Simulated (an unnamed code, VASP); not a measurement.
Two plane-wave programs on BaZrO3

File INCAR:

```
SYSTEM = BaZrO3
ALGO = Normal ; EDIFF = 1E-6
ENCUT = 1340 ; GGA = PE
GGA_COMPAT = .FALSE. ; ISIF = 2
ISMEAR = 0 ; LASPH = .TRUE.
LCHARG = .FALSE. ; LREAL = .FALSE.
LWAVE = .FALSE. ; NBANDS = 28
NELM = 120 ; PREC = Accurate
SIGMA = 0.01
```

Contents of KPOINTS:

```
k-points
0
G
  6 6 6
  0 0 0
```

File POSCAR:

```
BaZrO3
1.0
    4.1202866125      0.0000000000      0.0000000000
    0.0000000000      4.1202866125      0.0000000000
    0.0000000000      0.0000000000      4.1202866125
Ba Zr O
1 1 3
Direct
    0.0000000000      0.0000000000      0.0000000000
    0.5000000000      0.5000000000      0.5000000000
    0.0000000000      0.5000000000      0.5000000000
    0.5000000000      0.0000000000      0.5000000000
    0.5000000000      0.5000000000      0.0000000000
```

Input for the unnamed code:

```yaml
crystal:
  lattice:
    - [4.120286612486769, 0.0, 0.0]
    - [0.0, 4.120286612486769, 0.0]
    - [0.0, 0.0, 4.120286612486769]
  atoms:
    - { symbol: Ba, position: [0.0, 0.0, 0.0] }
    - { symbol: Zr, position: [0.5, 0.5, 0.5] }
    - { symbol: O, position: [0.0, 0.5, 0.5] }
    - { symbol: O, position: [0.5, 0.0, 0.5] }
    - { symbol: O, position: [0.5, 0.5, 0.0] }
basis:
  ecutwfc: 571.4391111657479
kpoints:
  mp_grid:
    grid: [6, 6, 6]
hamiltonian:
  xc: pbe
scf:
  occupations:
    method: fixed
output:
  stress: true
```

Alike in both runs: task single point; functional PBE; k mesh 6 × 6 × 6; no spin polarisation.

```csv
,VASP,unnamed code
version,VASP 6.6.1,unnamed code
potentials or method,"VASP PAW PBE potentials, release 64 (Ba_sv, Zr_sv, O_h), cutoff 1340 eV","plane waves, PAW"
occupations,"gaussian, width 0.01 eV",fixed
valence electrons in the cell,40,40
```

```tsv
	VASP	unnamed code	unnamed code less VASP
pressure (GPa)	14.9	13.6	-1.26
```

Neither program's run includes spin-orbit coupling.
